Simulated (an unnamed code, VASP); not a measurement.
**Two plane-wave programs on Ga3SbAs2**

INCAR

```
PREC     = Accurate       # precision mode
ENCUT    = 520            # plane-wave cutoff, eV
EDIFF    = 1E-6           # SCF threshold, eV
ISMEAR   = 0              # smearing method
SIGMA    = 0.1            # smearing width, eV
LREAL    = False          # projectors in reciprocal space
LASPH    = True           # aspherical terms in the spheres
NELM     = 60             # most SCF steps
ALGO     = Normal         # electronic algorithm
ISIF     = 2              # what is computed and relaxed
LWAVE    = False          # write WAVECAR
LCHARG   = False          # write CHGCAR
GGA      = PE             # functional
NBANDS   = 36             # bands
```

The input KPOINTS:

```
Automatic mesh
0
Gamma
  6 6 6
```

File POSCAR:

```
Ga3SbAs2
1.0
   -1.9887365900      1.9887365900      8.4374947600
    1.9887365900     -1.9887365900      8.4374947600
    1.9887365900      1.9887365900     -8.4374947600
Ga Sb As
3 1 2
Direct
    0.6666666700      0.6666666700      0.0000000000
    0.3333333300      0.3333333300      0.0000000000
    0.0000000000      0.0000000000      0.0000000000
    0.7500000000      0.2500000000      0.5000000000
    0.4166666700      0.9166666700      0.5000000000
    0.0833333300      0.5833333300      0.5000000000
```

Input for the unnamed code:

```yaml
crystal:
  lattice:
    - [-1.98873659, 1.98873659, 8.43749476]
    - [1.98873659, -1.98873659, 8.43749476]
    - [1.98873659, 1.98873659, -8.43749476]
  atoms:
    - { symbol: Ga, position: [0.66666667, 0.66666667, 0.0] }
    - { symbol: Ga, position: [0.33333333, 0.33333333, 0.0] }
    - { symbol: Ga, position: [0.0, 0.0, 0.0] }
    - { symbol: Sb, position: [0.75, 0.25, 0.5] }
    - { symbol: As, position: [0.41666667, 0.91666667, 0.5] }
    - { symbol: As, position: [0.08333333, 0.58333333, 0.5] }
basis:
  ecutwfc: 420
kpoints:
  mp_grid: { grid: [6, 6, 6] }
hamiltonian:
  xc: pbe
scf:
  occupations: { method: gaussian, width: 0.1 }
  lower_state_search: "off"
output:
  forces: true
  stress: true
  eigenvalues: true
```

Alike in both runs: task single point; functional PBE; k mesh 6 × 6 × 6; occupations gaussian, width 0.1 eV; no spin polarisation.

```csv
,VASP,unnamed code
version,VASP 6.6.1,unnamed code
potentials or method,"VASP PAW PBE potentials, release 64 (Ga_d, Sb, As)","scalar-relativistic, plane waves, PAW"
plane-wave cutoff (eV),520,420
valence electrons in the cell,54,84
```

```tsv
	VASP	unnamed code	unnamed code less VASP
gap on the k mesh at the Fermi level (eV)	0.85	0.85	0.000
least direct gap on the mesh (eV)	0.85	0.85	0.000
pressure (GPa)	12.2	12.0	-0.24
traceless stress, the component that is largest in VASP (GPa)	-0.37	-0.37	+0.004
rms of the force components (eV/Å)	0.601	0.600	-0.0010
```

Atom by atom the forces differ by 0.001 eV/Å (rms over components). With one functional, cell and mesh, what is left measures potentials, basis and numerics. VASP's potentials hold 54 valence electrons a cell and the unnamed code's 84, so a difference there can come from the potentials and not from the codes.

Neither program's run includes spin-orbit coupling.

Run times:

|  | unnamed code | VASP |
| --- | --- | --- |
| wall time | 11 s | not given |
| run on | 1 thread | 1 core |
| processor | Intel Xeon 6975P-C (Granite Rapids) | Intel Xeon Platinum 8559C (Emerald Rapids) |
| launch command | `dft run input.yaml --threads 1 --pin off --max-ram 2560MiB --backend cpu --events-out ev --progress --plain --runs-dir out` | `mpirun -np 1 vasp_std > vasp.out` |

Each run was timed once on a host shared with other jobs, which can slow it. A time includes anything else that the run computed. The unnamed code was a development build.
